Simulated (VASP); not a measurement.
**Ta2O5: single point with LDA**

Crystal: Ta2O5.

```
CELL_PARAMETERS angstrom
-2.54175 2.54175 4.60900
2.54175 -2.54175 4.60900
2.54175 2.54175 -4.60900
ATOMIC_POSITIONS crystal
Ta 0.19637 0.19637 0.00000
Ta 0.80363 0.80363 0.00000
O 0.00000 0.00000 0.00000
O 0.50000 0.00000 0.00000
O 0.00000 0.50000 0.00000
O 0.00000 0.00000 0.50000
O 0.50000 0.50000 0.50000
```

* Program: VASP 6.6.1
* Task: single point
* Functional: LDA
* Potentials or basis: VASP PAW LDA potentials, release 64 (Ta_pv, O)
* Cutoff: 600 eV
* k mesh: 8 × 8 × 8
* Occupations: gaussian, width 0.05 eV
* Spin: no spin polarisation
* Dipole correction: no
* Further INCAR settings: ALGO = Normal; EDIFF = 1e-06; NBANDS = 35

```yaml
Pressure: 17.6 GPa
Largest_force: 0.510 eV/Å
Band_gap_on_the_k_mesh: 1.63 eV
```

Forces in eV/Å, atoms in the order of the input:
```
Ta   0.000  0.000  0.510
Ta   0.000  0.000 -0.510
O    0.000  0.000  0.000
O    0.000  0.000  0.000
O    0.000  0.000  0.000
O    0.000  0.000  0.000
O    0.000  0.000  0.000
```

Stress tensor (GPa, compression positive):
```
18.31  0.00  0.00
 0.00 18.31  0.00
 0.00  0.00 16.14
```

Levels at points of the mesh, in eV from the valence-band top:
| k point | band 24 | band 25 | band 26 | band 27 | band 28 | band 29 |
| --- | --- | --- | --- | --- | --- | --- |
| (0.00, 0.00, 0.00) | -1.28 | -1.28 | 0.00 | 1.63 | 2.09 | 2.09 |
| (0.50, 0.00, 0.00) | -2.35 | -0.95 | -0.93 | 3.36 | 4.06 | 4.37 |
| (0.50, 0.50, 0.00) | -2.54 | -2.16 | -2.14 | 2.11 | 4.22 | 4.35 |
| (0.50, 0.50, 0.50) | -1.35 | -1.35 | 0.00 | 1.81 | 4.31 | 4.31 |

It took 10 min on 1 thread of Oxide Virtual Turin-like Processor, with other jobs on the host, peak memory 0.38 GiB.

Caveat: the cell stands under pressure; spin-orbit coupling is left out, which moves the levels of the heavy elements. A k mesh can miss the band edges.
